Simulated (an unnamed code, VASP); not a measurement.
Ni in VASP and in the unnamed code

```xyz
2
Lattice="0.0000 2.4437 2.4437 2.4437 0.0000 2.4437 2.4437 2.4437 0.0000" Properties=species:S:1:pos:R:3 pbc="T T T"
Ni    0.6109    0.6109    0.6109
Ni    4.2765    4.2765    4.2765
```

Alike in both runs: task single point; functional PBE; k mesh 17 × 17 × 17; occupations fermi-dirac, width 0.05 eV; collinear spin.

|  | VASP | unnamed code |
| --- | --- | --- |
| version | VASP 6.6.1 | unnamed code |
| potentials or method | VASP PAW PBE potentials, release 64 (Ni) | plane waves (420 eV) with PAW, scalar-relativistic |
| plane-wave cutoff (eV) | 520 | 420 |
| valence electrons in the cell | 20 | 36 |

```tsv
	VASP	unnamed code	unnamed code less VASP
pressure (GPa)	15.4	15.8	+0.43
net moment per atom (μB)	0.78	0.79	+0.010
size of the moment on the site where the two differ most (μB)	0.78	0.82	+0.044
```

Site moments also hang on the region over which each program counts them. VASP's potentials hold 20 valence electrons a cell and the unnamed code's 36, so a difference there can come from the potentials and not from the codes.
